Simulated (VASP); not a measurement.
A run of VASP 6.6.1 is set up as follows.

INCAR

```
PREC     = Accurate       # precision mode
ENCUT    = 520            # plane-wave cutoff, eV
EDIFF    = 1E-6           # SCF threshold, eV
ISMEAR   = 0              # smearing method
SIGMA    = 0.05           # smearing width, eV
LREAL    = False          # projectors in reciprocal space
LASPH    = True           # aspherical terms in the spheres
NELM     = 60             # most SCF steps
ALGO     = Normal         # electronic algorithm
ISIF     = 2              # what is computed and relaxed
LWAVE    = False          # write WAVECAR
LCHARG   = True           # write CHGCAR
GGA      = CA             # functional
LELF     = True           # ELF
LVHAR    = True         
NBANDS   = 15             # bands
```

The input KPOINTS:

```
regular mesh
0
Gamma
  15 15 15
```

POSCAR

```
Os
1.0
    0.0000000000      2.7003877938      2.7003877938
    2.7003877938      0.0000000000      2.7003877938
    2.7003877938      2.7003877938      0.0000000000
Os
2
Direct
    0.0000000000      0.0000000000      0.0000000000
    0.2500000000      0.2500000000      0.2500000000
```

Potentials or basis: VASP PAW LDA potentials, release 64 (Os).

Command:

```console
$ cat potpaw_LDA.64/Os/POTCAR > POTCAR
$ mpirun -np 1 vasp_std > vasp.out
```

Q: Estimate the pressure.

A: 8.1 GPa.

Q: What does it give for the band gap on the k mesh?

A: Zero (bands 8 and 9 overlap by 1.17 eV).

Caveat: the cell stands under pressure; spin-orbit coupling is left out, which moves the levels of the heavy elements.

Timing: the LDA single point behind this (2 atoms in its input) needed 48 s (wall time) on one MPI rank of Intel Xeon Platinum 8259CL (Skylake/Cascade Lake). The host was shared, so the time is rough.
